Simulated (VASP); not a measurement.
Set up this calculation in VASP 6.6.1, as the native input.

```yaml
Task: relaxation of cell and atoms
Functional: PBE
Potentials_or_basis: VASP PAW PBE potentials, release 64 (Co, W_sv)
Cutoff: 600 eV
k_mesh: 12 × 12 × 10
Occupations: gaussian, width 0.1 eV
Spin: no spin polarisation
Dipole_correction: no
Further_INCAR_settings: ALGO = Fast; EDIFF = 1e-07; IBRION = 2; EDIFFG = -0.01; NSW = 100; ISIF = 3
```

The structure of Co2W lies in POSCAR:

```
Co2W
1.0
    4.5588669790      0.0000000000      0.0000000000
   -2.2794334895      3.9480946163      0.0000000000
    0.0000000000      0.0000000000      4.1277428645
Co W
4 2
Direct
    0.0000000000      0.0000000000      0.0000000000
    0.0000000000      0.3304720416      0.5000000000
    0.6695279584      0.6695279584      0.5000000000
    0.3304720416      0.0000000000      0.5000000000
    0.6666666667      0.3333333333      0.0000000000
    0.3333333333      0.6666666667      0.0000000000
```

These files were run (other wordings do the same):

INCAR

```
SYSTEM = Co2W
PREC = Accurate ; ENCUT = 600
EDIFF = 1E-7 ; ISMEAR = 0
SIGMA = 0.1 ; LREAL = .False.
LASPH = .True. ; NELM = 80
ALGO = Fast ; ISIF = 3
LWAVE = .False. ; LCHARG = .False.
GGA = PE ; IBRION = 2
NSW = 100 ; EDIFFG = -0.01
```

KPOINTS

```
Automatic mesh
0
Gamma
  12 12 10
  0 0 0
```

Potentials or basis: VASP PAW PBE potentials, release 64 (Co, W_sv).

Launch:

```console
$ cat potpaw_PBE.64/Co/POTCAR potpaw_PBE.64/W_sv/POTCAR > POTCAR
$ mpirun -np 1 vasp_std > vasp.out
```

Results of the run:

```
Relaxed volume                        : 12.38 Å³/atom
Relaxed cell                          : a = 4.562 Å, b = 4.562 Å, c = 4.120 Å, α = 90.00°, β = 90.00°, γ = 120.00°
Space group after relaxing (to 0.1 Å) : P-62m (No. 189)
Energy gained by relaxing             : 0.1 meV/atom
Ionic steps                           : 8
Pressure after relaxing               : 0.0 GPa
Band gap on the k mesh                : zero (bands 32 and 33 overlap by 0.61 eV)
```

Caveat: spin-orbit coupling is left out, which moves the levels of the heavy elements; the run has no spin polarisation.

Wall time 19 min on 1 thread of Intel(R) Xeon(R) 6975P-C (Granite Rapids), with other jobs on the host, peak memory 0.46 GiB.
